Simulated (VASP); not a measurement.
# BN (P6_3mc) in VASP: single point with PBE

Aim: the single point of BN with PBE.

Everything below comes from runs of VASP 6.6.1. Logs are shortened: lines on timing, memory, paths and dates and some standing lists are left out, and cuts for length are marked.

### 1 The cell of the first run

It takes space group P6_3mc (No. 186, hexagonal). The conventional cell has a = 2.540 Å, b = 2.540 Å, c = 4.200 Å, α = 90.00°, β = 90.00°, γ = 120.00°. Within 2.1 Å of B (site symmetry 3m) lie 4 N at 1.55 to 1.58 Å. Within 2.1 Å of N (site symmetry 3m) lie 4 B at 1.55 to 1.58 Å.

### 2 Single point, PBE

Contents of INCAR:

```
SYSTEM = BN
ALGO = Normal
EDIFF = 1E-6
ENCUT = 600
GGA = PE
GGA_COMPAT = .False.
ISIF = 2
ISMEAR = 0
LASPH = .True.
LCHARG = .False.
LREAL = .False.
LWAVE = .False.
NBANDS = 16
NELM = 120
PREC = Accurate
SIGMA = 0.02
```

Contents of KPOINTS:

```
k-points
0
Gamma
  12 12 6
  0 0 0
```

Contents of POSCAR:

```
BN
1.0
    2.5399999852      0.0000000000      0.0000000000
   -1.2699999926      2.1997045128      0.0000000000
    0.0000000000      0.0000000000      4.2000000000
B N
2 2
Direct
    0.3333333333      0.6666666667      0.0000000000
    0.6666666667      0.3333333333      0.5000000000
    0.3333333333      0.6666666667      0.3770000000
    0.6666666667      0.3333333333      0.8770000000
```

Potentials or basis: VASP PAW PBE potentials, release 64 (B, N).

Started as:

```sh
$ cat potpaw_PBE.64/B/POTCAR potpaw_PBE.64/N/POTCAR > POTCAR
$ mpirun -np 1 vasp_std > vasp.out
```

OUTCAR:

```text
SYSTEM = BN
   EDIFF = 1E-6
   ENCUT = 600
   GGA = PE
   ISIF = 2
   ISMEAR = 0
   LASPH = .True.
   LREAL = .False.
   NELM = 120
   PREC = Accurate

 ion  position               nearest neighbor table
   1  0.333  0.667  0.000-   4 1.55   4 1.55   4 1.55   3 1.58
   2  0.667  0.333  0.500-   3 1.55   3 1.55   3 1.55   4 1.58
   3  0.333  0.667  0.377-   2 1.55   2 1.55   2 1.55   1 1.58
   4  0.667  0.333  0.877-   1 1.55   1 1.55   1 1.55   2 1.58

  LATTYP: Found a hexagonal cell.
 ALAT       =     2.5399999852
 C/A-ratio  =     1.6535433167

  Lattice vectors:

 A1 = (   2.5399999852,   0.0000000000,   0.0000000000)
 A2 = (  -1.2699999926,   2.1997045128,   0.0000000000)
 A3 = (   0.0000000000,   0.0000000000,   4.2000000000)

Analysis of symmetry for initial positions (statically):
=====================================================================
 Subroutine PRICEL returns:
 Original cell was already a primitive cell.

 Routine SETGRP: Setting up the symmetry group for a
 hexagonal supercell.

 Subroutine GETGRP returns: Found 12 space group operations
 (whereof  6 operations were pure point group operations)
 out of a pool of 24 trial point group operations.

The static configuration has the point symmetry C_3v.
 The point group associated with its full space group is C_6v.

Analysis of symmetry for dynamics (positions and initial velocities):
=====================================================================
 Subroutine PRICEL returns:
 Original cell was already a primitive cell.

 Routine SETGRP: Setting up the symmetry group for a
 hexagonal supercell.

 Subroutine GETGRP returns: Found 12 space group operations
 (whereof  6 operations were pure point group operations)
 out of a pool of 24 trial point group operations.

The dynamic configuration has the point symmetry C_3v.
 The point group associated with its full space group is C_6v.

 Subroutine INISYM returns: Found 12 space group operations
 (whereof  6 operations are pure point group operations),
 and found     1 'primitive' translations

----------------------------------------------------------------------------------------

                                     Primitive cell

  volume of cell :      23.4664

  direct lattice vectors                    reciprocal lattice vectors
     2.539999985  0.000000000  0.000000000     0.393700790  0.227303257  0.000000000
    -1.269999993  2.199704513  0.000000000     0.000000000  0.454606514  0.000000000
     0.000000000  0.000000000  4.200000000     0.000000000  0.000000000  0.238095238

  length of vectors
     2.539999985  2.539999985  4.200000000     0.454606514  0.454606514  0.238095238

  position of ions in fractional coordinates (direct lattice)
     0.333333333  0.666666667  0.000000000
     0.666666667  0.333333333  0.500000000
     0.333333333  0.666666667  0.377000000
     0.666666667  0.333333333  0.877000000

  ion indices of the primitive-cell ions
   primitive index   ion index
                 1           1
                 2           2
                 3           3
                 4           4

----------------------------------------------------------------------------------------

 KPOINTS: k-points

Automatic generation of k-mesh.
 Grid dimensions read from file:
 generate k-points for:   12   12    6

 Generating k-lattice:

  Cartesian coordinates                     Fractional coordinates (reciprocal lattice)
     0.032808399  0.018941938  0.000000000     0.083333333 -0.000000000  0.000000000
     0.000000000  0.037883876  0.000000000     0.000000000  0.083333333  0.000000000
     0.000000000  0.000000000  0.039682540     0.000000000  0.000000000  0.166666667

  Length of vectors
     0.037883876  0.037883876  0.039682540

  Shift w.r.t. Gamma in fractional coordinates (k-lattice)
     0.000000000  0.000000000  0.000000000

 Subroutine IBZKPT returns following result:
 ===========================================

 Found     76 irreducible k-points:

 Following reciprocal coordinates:
            Coordinates               Weight
  0.000000  0.000000  0.000000      1.000000
  0.083333  0.000000  0.000000      6.000000
  0.166667  0.000000  0.000000      6.000000
  0.250000  0.000000  0.000000      6.000000
  0.333333 -0.000000  0.000000      6.000000
  0.416667  0.000000  0.000000      6.000000
[... 16 lines left out ...]
  0.250000  0.000000  0.166667     12.000000
  0.333333 -0.000000  0.166667     12.000000
 [... further k-points ...]
   k-points           NKPTS =     76   k-points in BZ     NKDIM =     76   number of bands    NBANDS=     16
   number of dos      NEDOS =    301   number of ions     NIONS =      4
   total plane-waves  NPLWV =  14400
   dimension x,y,z NGX =    20 NGY =   20 NGZ =   36
   dimension x,y,z NGXF=    40 NGYF=   40 NGZF=   72
   ions per type =               2   2
   NGX,Y,Z   is equivalent  to a cutoff of  13.09, 13.09, 14.25 a.u.
   NGXF,Y,Z  is equivalent  to a cutoff of  26.18, 26.18, 28.50 a.u.
 SYSTEM =  BN
   PREC   = accura    normal or accurate (medium, high low for compatibility)
   ISTART =      0    job   : 0-new  1-cont  2-samecut
   ICHARG =      2    charge: 1-file 2-atom 10-const
   ISPIN  =      1    spin polarized calculation?
   LNONCOLLINEAR =      F non collinear calculations
   LSORBIT =      F    spin-orbit coupling
   LASPH  =      T    aspherical Exc in radial PAW
   ENCUT  =  600.0 eV  44.10 Ry    6.64 a.u.   5.07  5.07  8.39*2*pi/ulx,y,z
   NELM   =    120;   NELMIN=  2; NELMDL= -5     # of ELM steps
   EDIFF  = 0.1E-05   stopping-criterion for ELM
   LREAL  =      F    real-space projection
   EDIFFG = 0.1E-04   stopping-criterion for IOM
   NSW    =      0    number of steps for IOM
   IBRION =     -1    ionic relax: 0-MD 1-quasi-New 2-CG
   NFREE  =      0    steps in history (QN), initial steepest desc. (CG)
   ISIF   =      2    stress and relaxation
   ISYM   =      2    0-nonsym 1-usesym 2-fastsym
   POTIM  = 0.5000    time-step for ionic-motion
   TEBEG  =    0.0;   TEEND  =   0.0 temperature during run
   PSTRESS=    0.0 pullay stress
   NELECT =      16.0000    total number of electrons
   NUPDOWN=      -1.0000    fix difference up-down
   EMIN   =  10.00;   EMAX   =-10.00  energy-range for DOS
   EFERMI =   0.00;   METHOD = LEGACY
   ISMEAR =     0;   SIGMA  =   0.02  broadening in eV -4-tet -1-fermi 0-gaus
   EFERMI_NEDOS =   21; number of points for ismear=-14 and -15
   IALGO  =     38    algorithm
   IMIX   =      4    mixing-type and parameters
     AMIX     =   0.40;   BMIX     =  1.00
     AMIX_MAG =   1.60;   BMIX_MAG =  1.00
  volume/ion in A,a.u.               =       5.87        39.59
  Fermi-wavevector in a.u.,A,eV,Ry     =   1.440895  2.722897 28.248127  2.076179
  Thomas-Fermi vector in A             =   2.559588
   LORBIT       =      0    0 simple, 1 ext, 2 COOP (PROOUT), +10 PAW based schemes
   GGA     = PE    functional components
   LHFCALC =     F    Hartree Fock is set to
   AEXX    =    0.0000 exact exchange contribution
   IVDW    =     0    specifies the selected vdW correction
   LEPSILON=     F    determine dielectric tensor
   LRPA    =     F    only Hartree local field effects (RPA)
 non-spin polarized calculation
 Gauss-broadening in eV      SIGMA  =   0.02
  energy-cutoff  :      600.00
  volume of cell :       23.47
 maximum number of plane-waves:       801
   NGX = 11   NGY = 11   NGZ = 17

 number of electron      16.0000002 magnetization

 Free energy of the ion-electron system (eV)
  ---------------------------------------------------
  ext. energy  EPLUGINS =         0.00000000
  ---------------------------------------------------
  free energy    TOTEN  =       -34.82770474 eV

  energy without entropy =      -34.82770474  energy(sigma->0) =      -34.82770474

 E-fermi :   7.6770     XC(G=0): -12.8458

 val. band max:        7.5934729525   @ k =   0.0000   0.0000   0.0000
 cond. band min:      12.9373624251   @ k =   0.3333   0.3333   0.0000
 fundamental gap:      5.3438894726
 Fermi energy:         7.6770410961

 k-point     1 :       0.0000    0.0000    0.0000
  band No.  band energies     occupation
      1     -12.8430      2.00000
      2      -8.6509      2.00000
      3      -3.3140      2.00000
      4       5.4788      2.00000
      5       5.4788      2.00000
      6       7.4802      2.00000
[... 8 lines left out ...]
     15      19.5750      0.00000
     16      23.9221      0.00000

 k-point     2 :       0.0833    0.0000    0.0000
  band No.  band energies     occupation
      1     -12.6911      2.00000
      2      -8.5344      2.00000
      3      -3.1627      2.00000
      4       4.7854      2.00000
      5       5.1936      2.00000
      6       7.0227      2.00000
[... 8 lines left out ...]
     15      20.0231      0.00000
     16      23.6911      0.00000

 k-point     3 :       0.1667    0.0000    0.0000
  band No.  band energies     occupation
      1     -12.2403      2.00000
      2      -8.2015      2.00000
      3      -2.7149      2.00000
      4       3.1165      2.00000
      5       4.5242      2.00000
      6       5.6061      2.00000
[... 8 lines left out ...]
     15      21.1902      0.00000
     16      23.0111      0.00000

 k-point     4 :       0.2500    0.0000    0.0000
  band No.  band energies     occupation
      1     -11.5075      2.00000
      2      -7.7145      2.00000
      3      -1.9916      2.00000
      4       1.1386      2.00000
      5       3.7752      2.00000
      6       3.8339      2.00000
[... 8 lines left out ...]
     15      22.7040      0.00000
     16      23.1027      0.00000
[... 324 lines left out ...]
 k-point    22 :       0.1667    0.0000    0.1667
  band No.  band energies     occupation
      1     -12.0760      2.00000
      2      -8.7370      2.00000
      3      -1.9117      2.00000
      4       3.2618      2.00000
      5       4.6556      2.00000
      6       5.1896      2.00000
[... 8 lines left out ...]
     15      20.8768      0.00000
     16      23.0002      0.00000

 k-point    23 :       0.2500    0.0000    0.1667
  band No.  band energies     occupation
      1     -11.3484      2.00000
      2      -8.1902      2.00000
      3      -1.3372      2.00000
      4       1.3597      2.00000
      5       3.4089      2.00000
      6       3.9139      2.00000
[... 8 lines left out ...]
     15      22.3710      0.00000
     16      23.1977      0.00000

 k-point    24 :       0.3333   -0.0000    0.1667
  band No.  band energies     occupation
      1     -10.3852      2.00000
      2      -7.6028      2.00000
      3      -1.2140      2.00000
      4       0.2482      2.00000
      5       1.6188      2.00000
      6       3.2883      2.00000
[... 8 lines left out ...]
     15      23.7943      0.00000
     16      24.0178      0.00000

 [... further k-points ...]

------------------------ aborting loop because EDIFF is reached ----------------------------------------

  FORCE on cell =-STRESS in cart. coord.  units (eV):
  Direction    XX          YY          ZZ          XY          YZ          ZX
  --------------------------------------------------------------------------------------
  -------------------------------------------------------------------------------------
  Total        0.9944368      0.9944368      0.9797124      0.0000000      0.0000000     -0.0000000
  in kB       67.8954121     67.8954121     66.8901004      0.0000000      0.0000000     -0.0000000
  external PRESSURE =      67.5603082 kB  Pullay stress =       0.0000000 kB

 VOLUME and BASIS-vectors are now :
 -----------------------------------------------------------------------------
  energy-cutoff  :      600.00
  volume of cell :       23.47
      direct lattice vectors                 reciprocal lattice vectors
     2.539999985  0.000000000  0.000000000     0.393700790  0.227303257  0.000000000
    -1.269999993  2.199704513  0.000000000     0.000000000  0.454606514  0.000000000
     0.000000000  0.000000000  4.200000000     0.000000000  0.000000000  0.238095238

 POSITION                                       TOTAL-FORCE (eV/Angst)
 -----------------------------------------------------------------------------------
     -0.00000      1.46647      0.00000        -0.000000     -0.000000      0.247877
      1.27000      0.73323      2.10000        -0.000000     -0.000000      0.247877
     -0.00000      1.46647      1.58340        -0.000000      0.000000     -0.247877
      1.27000      0.73323      3.68340         0.000000     -0.000000     -0.247877
 -----------------------------------------------------------------------------------
    total drift:                               -0.000000      0.000000     -0.000453

  FREE ENERGIE OF THE ION-ELECTRON SYSTEM (eV)
  ---------------------------------------------------
  free  energy   TOTEN  =       -34.8277047423 eV

  energy  without entropy=      -34.8277047423  energy(sigma->0) =      -34.82770474
```

It took 28 s on 1 thread of Intel Xeon 8481C, shared host; peak memory 0.15 GiB.

What came out:

```yaml
Free_energy: -34.8277 eV
Pressure: 6.8 GPa
Largest_force: 0.248 eV/Å
Band_gap_on_the_k_mesh: 5.34 eV (least direct gap 8.39 eV)
```

Forces on the atoms (eV/Å):
```
B    0.000  0.000  0.248
B    0.000  0.000  0.248
N    0.000  0.000 -0.248
N    0.000  0.000 -0.248
```

Levels at points of the mesh, in eV from the valence-band top:
| k point | band 5 | band 6 | band 7 | band 8 | band 9 | band 10 | band 11 | band 12 |
| --- | --- | --- | --- | --- | --- | --- | --- | --- |
| (0.00, 0.00, 0.00) | -2.11 | -0.11 | 0.00 | 0.00 | 8.48 | 8.48 | 8.61 | 9.66 |
| (0.50, 0.00, 0.00) | -6.86 | -5.00 | -4.32 | -2.14 | 6.78 | 8.09 | 10.85 | 11.65 |
| (0.00, 0.00, 0.50) | -1.17 | -1.17 | -1.17 | -1.17 | 9.59 | 9.59 | 10.02 | 10.02 |
| (0.50, 0.00, 0.50) | -3.79 | -3.79 | -3.48 | -3.48 | 6.66 | 6.66 | 10.09 | 10.09 |

Caveat: the cell stands under pressure. A k mesh can miss the band edges.
